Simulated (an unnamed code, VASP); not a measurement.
Two plane-wave programs on BiB2P

The input POSCAR:

```
BiB2P
1.0
    3.5008510552      0.0000000000      0.0000000000
    0.0000000000      3.5008510552      0.0000000000
    0.0000000000      0.0000000000      5.0849639669
P B Bi
1 2 1
Direct
    0.0000000000      0.0000000000      0.0000000000
    0.0000000000      0.5000000000      0.7953522909
    0.5000000000      0.0000000000      0.2046477091
    0.5000000000      0.5000000000      0.5000000000
```

INCAR.step1

```
PREC = Accurate ; ENCUT = 520
ISMEAR = -1 ; SIGMA = 0.02
LREAL = F ; LASPH = T
NELM = 80 ; NBANDS = 21
GGA = PE ; ALGO = Normal
EDIFF = 1E-4 ; LWAVE = T
LCHARG = F
```

INCAR.step2

```
PREC = Accurate ; ENCUT = 520
EDIFF = 1E-6 ; ISMEAR = -1
SIGMA = 0.02 ; LREAL = F
LASPH = T ; NELM = 80
ALGO = Normal ; ISIF = 2
LWAVE = F ; LCHARG = F
METAGGA = R2SCAN ; LMIXTAU = T
NBANDS = 21 ; ISTART = 1
```

The input KPOINTS:

```
Automatic mesh
0
Gamma
  8 8 6
```

Input for the unnamed code:

```yaml
crystal:
  lattice:
    - [3.5008510552, 0.0, 0.0]
    - [0.0, 3.5008510552, 0.0]
    - [0.0, 0.0, 5.0849639669]
  atoms:
    - { symbol: P, position: [0.0, 0.0, 0.0] }
    - { symbol: B, position: [0.0, 0.5, 0.7953522909] }
    - { symbol: Bi, position: [0.5, 0.5, 0.5] }
    - { symbol: B, position: [0.5, 0.0, 0.2046477091] }
kpoints:
  mp_grid: { grid: [8, 8, 6] }
  band_path:
    path:
      - [0.0, 0.0, 0.0]
      - [0.0, 0.5, 0.0]
      - [0.5, 0.5, 0.0]
      - [0.0, 0.0, 0.5]
      - [0.0, 0.5, 0.5]
      - [0.5, 0.5, 0.5]
    npoints: 1
hamiltonian:
  xc: r2scan
scf:
  occupations: { method: fermi_dirac, width: 0.02 }
  n_extra_bands: 5
output:
  forces: true
  stress: true
  eigenvalues: true
```

Alike in both runs: task single point; functional r2SCAN; k mesh 8 × 8 × 6; occupations fermi-dirac, width 0.02 eV; no spin polarisation.

|  | VASP | unnamed code |
| --- | --- | --- |
| version | VASP 6.6.1 | unnamed code |
| potentials or method | VASP PAW PBE potentials, release 64 (P, B, Bi_d) | plane waves, PAW |
| plane-wave cutoff (eV) | 520 | 500 |
| valence electrons in the cell | 26 | 26 |

VASP gave:

- pressure (GPa): -0.2
- rms of the force components (eV/Å): 0.008

**Question.** Estimate the unnamed code's values.

**Answer.** Pressure (GPa): 0.0; rms of the force components (eV/Å): 0.013.

VASP's potentials were made for PBE, not for r2SCAN. The functional is the same, so the differences come from potentials, cutoffs and numerics.

Neither program's run includes spin-orbit coupling.

How long it took:

|  | unnamed code | VASP |
| --- | --- | --- |
| wall time | 11 s | not given |
| run on | 2 threads | 1 core |
| processor | Intel Xeon Platinum 8375C (Ice Lake) | Intel Xeon 6975P-C (Granite Rapids) |
| launch command | `dft run input.yaml --threads 2 --pin off --max-ram 2764MiB --backend cpu --events-out ev --progress --plain --runs-dir out` | `mpirun -np 1 vasp_std > vasp.out` |

Each time is that of a single run on a host shared with other jobs, which can slow it. A run may also have computed things that aren't shown. The unnamed code was a development build.
